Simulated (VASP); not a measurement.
ZnCo3, 4 atoms in the cell. It takes space group Fm-3m (No. 225, cubic). Conventional cell: a = 5.689 Å, b = 5.689 Å, c = 5.689 Å, α = 90.00°, β = 90.00°, γ = 90.00°. Zn (site symmetry m-3m) has 14 Co at 2.46 to 2.84 Å within 3.3 Å. Co (site symmetry -43m) has 4 Zn at 2.46 Å and 10 Co at 2.46 to 2.84 Å within 3.3 Å. Co (site symmetry m-3m) has 8 Co at 2.46 Å and 6 Zn at 2.84 Å within 3.3 Å. 

* Program: VASP 6.6.1
* Task: single point
* Functional: LDA
* Potentials or basis: VASP PAW LDA potentials, release 64 (Zn, Co)
* Cutoff: 600 eV
* k mesh: 7 × 7 × 7
* Occupations: fermi-dirac, width 0.05 eV
* Spin: collinear spin, ferromagnetic start
* Starting moments: [0.09, 2.31, 2.31, 2.51] μB
* Fixed moment: 6.8 μB
* Dipole correction: no
* Further INCAR settings: ALGO = Normal; EDIFF = 1e-06; NBANDS = 32

Potentials or basis: VASP PAW LDA potentials, release 64 (Zn, Co).

Command:

```console
$ cat potpaw_LDA.64/Zn/POTCAR potpaw_LDA.64/Co/POTCAR > POTCAR
$ mpirun -np 1 vasp_std > vasp.out
```

Hardware: 1 thread of Intel Xeon 8259CL, on a shared host.

Q: How long does it take, and how much memory?

A: Run time: 2.1 min on 1 thread of Intel Xeon 8259CL, on a shared host, peak memory 0.2 GiB. Counts: scf iterations 15, k points 20.
